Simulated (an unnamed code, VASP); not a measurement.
## One calculation of CoSi2, two programs

INCAR

```
SYSTEM = CoSi2
PREC = Accurate
ENCUT = 520
EDIFF = 1E-6
ISMEAR = 0
SIGMA = 0.15
LREAL = .False.
LASPH = .True.
NELM = 60
ALGO = Normal
ISIF = 2
LWAVE = .False.
LCHARG = .False.
GGA = PE
NBANDS = 16
```

Contents of KPOINTS:

```
regular mesh
0
Gamma
  16 16 16
  0 0 0
```

The input POSCAR:

```
CoSi2
1.0
    0.0000000000      2.7201381437      2.6799390578
    2.6799390578      0.0000000000      2.6799390578
    2.6799390578      2.7201381437      0.0000000000
Co Si
1 2
Direct
    0.0000000000      0.0000000000      0.0000000000
    0.2500000000      0.2500000000      0.2500000000
    0.7500000000      0.7500000000      0.7500000000
```

Input for the unnamed code:

```yaml
crystal:
  lattice:
    - [0.0, 2.7201381437, 2.6799390578]
    - [2.6799390578, 0.0, 2.6799390578]
    - [2.6799390578, 2.7201381437, 0.0]
  atoms:
    - { symbol: Co, position: [0.0, 0.0, 0.0] }
    - { symbol: Si, position: [0.25, 0.25, 0.25] }
    - { symbol: Si, position: [0.75, 0.75, 0.75] }
basis:
  ecutwfc: 420
kpoints:
  mp_grid: { grid: [16, 16, 16] }
hamiltonian:
  xc: pbe
scf:
  occupations: { method: gaussian, width: 0.15 }
output:
  forces: true
  stress: true
  eigenvalues: true
```

Change from the starting cell: strain +0.0150 x Voigt [0, 1, 0, 0, 0, 0], atoms carried along.

Alike in both runs: task single point; functional PBE; k mesh 16 × 16 × 16; occupations gaussian, width 0.15 eV; no spin polarisation.

|  | VASP | unnamed code |
| --- | --- | --- |
| version | VASP 6.6.1 | unnamed code |
| potentials or method | VASP PAW PBE potentials, release 64 (Co, Si) | scalar-relativistic, plane waves, PAW |
| plane-wave cutoff (eV) | 520 | 420 |
| valence electrons in the cell | 17 | 25 |

VASP gave:

- gap on the k mesh at the Fermi level (eV): none
- pressure (GPa): -2.8
- traceless stress, the component that is largest in VASP (GPa): -0.81

**Question.** Which values does the unnamed code return?

**Answer.** gap on the k mesh at the Fermi level (eV): none; pressure (GPa): -2.6; traceless stress, the component that is largest in VASP (GPa): -0.81.

A gap of «none» marks a metal or a gap that the smearing closes. With one functional, cell and mesh, what is left measures potentials, basis and numerics. VASP's potentials hold 17 valence electrons a cell and the unnamed code's 25, so a difference there can come from the potentials and not from the codes.

Cost of the runs:

- unnamed code: 9.6 s of wall time on 1 thread of an AMD EPYC 7R43 (Zen 3), started by `dft run input.yaml --threads 1 --pin off --max-ram 2560MiB --backend cpu --events-out ev --progress --plain --runs-dir out`.

Each time is that of a single run on a host shared with other jobs, which can slow it. A run may also have computed things that aren't shown. The unnamed code was a development build.
